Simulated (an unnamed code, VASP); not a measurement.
## Two plane-wave programs on Hg

```
CELL_PARAMETERS angstrom
1.87910 1.08490 2.15016
-1.87910 1.08490 2.15016
0.00000 -2.16979 2.15016
ATOMIC_POSITIONS crystal
Hg 0.00000 0.00000 0.00000
```

Alike in both runs: functional r2SCAN; k mesh 12 × 12 × 12; occupations gaussian, width 0.1 eV; no spin polarisation.

The unnamed code relaxed the structure, and its values are those at the end. VASP's run is a single point on that final structure, the one shown.

```csv
,VASP,unnamed code
version,VASP 6.6.1,unnamed code
potentials or method,"VASP PAW PBE potentials, release 64 (Hg)","scalar-relativistic, plane waves, PAW"
plane-wave cutoff (eV),520,500
valence electrons in the cell,12,20
```

VASP gave:

| Property | Result |
| --- | --- |
| gap on the k mesh at the Fermi level (eV) | none |
| pressure (GPa) | 0.4 |

Q: Estimate the unnamed code's values.

A: gap on the k mesh at the Fermi level (eV): none; pressure (GPa): 0.0.

VASP's potentials were made for PBE, not for r2SCAN. A gap of «none» marks a metal or a gap that the smearing closes. VASP's potentials hold 12 valence electrons a cell and the unnamed code's 20, so a difference there can come from the potentials and not from the codes.

Spin-orbit coupling is off throughout.

Time and hardware:

- unnamed code: 11 s of wall time on 2 threads of an Intel Xeon Platinum 8488C (Sapphire Rapids), started by `dft run input.yaml --threads 2 --pin off --max-ram 5120MiB --backend cpu --events-out ev --progress --plain --runs-dir out`.

Each time is that of a single run on a shared host, so it is rough. The unnamed code's time covers its whole relaxation, of 2 steps. The unnamed code was a development build.
